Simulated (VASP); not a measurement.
SiB4: single point with PBE

SiB4:

```xyz
5
Lattice="3.4214 0.0000 0.0000 -1.7107 2.9630 0.0000 0.0000 0.0000 5.4316" Properties=species:S:1:pos:R:3 pbc="T T T"
Si    0.0000    0.0000    2.7158
B     0.0000    0.0000    0.0000
B     1.7107    0.0000    0.0000
B    -0.8554    1.4815    0.0000
B     0.8553    1.4815    0.0000
```

The cell was generated, and may not be a known phase.

| Property | Result |
| --- | --- |
| Program | VASP 6.6.1 |
| Task | single point |
| Functional | PBE |
| Potentials or basis | VASP PAW PBE potentials, release 64 (Si, B) |
| Cutoff | 500 eV |
| k mesh | 6 × 6 × 4 |
| Occupations | gaussian, width 0.1 eV |
| Spin | no spin polarisation |
| Dipole correction | no |
| Further INCAR settings | ALGO = Normal; EDIFF = 1e-06; NBANDS = 16 |

```
Pressure               : 0.0 GPa
Band gap on the k mesh : zero (bands 8 and 9 overlap by 4.22 eV)
```

Stress tensor (GPa, compression positive):
```
 0.04  0.00  0.00
 0.00  0.04  0.00
 0.00  0.00 -0.14
```

Levels at points of the mesh, in eV from the Fermi level:
| k point | band 4 | band 5 | band 6 | band 7 | band 8 | band 9 | band 10 | band 11 | band 12 | band 13 |
| --- | --- | --- | --- | --- | --- | --- | --- | --- | --- | --- |
| (0.00, 0.00, 0.00) | -8.58 | -8.55 | -8.25 | 0.96 | 1.25 | 1.25 | 2.00 | 4.36 | 4.36 | 5.55 |
| (0.50, 0.00, 0.00) | -8.73 | -5.78 | -4.99 | -3.99 | -2.54 | 2.53 | 2.74 | 3.46 | 3.46 | 3.51 |
| (0.00, 0.00, 0.50) | -8.66 | -8.58 | -5.13 | -1.22 | 1.31 | 1.31 | 1.37 | 4.04 | 4.04 | 4.38 |
| (0.50, 0.00, 0.50) | -8.70 | -7.26 | -5.02 | -1.76 | -0.33 | 0.84 | 1.50 | 2.90 | 3.45 | 3.46 |

Run time: 42 s on 1 thread of Intel Xeon 8481C, on a shared host, peak memory 0.17 GiB.
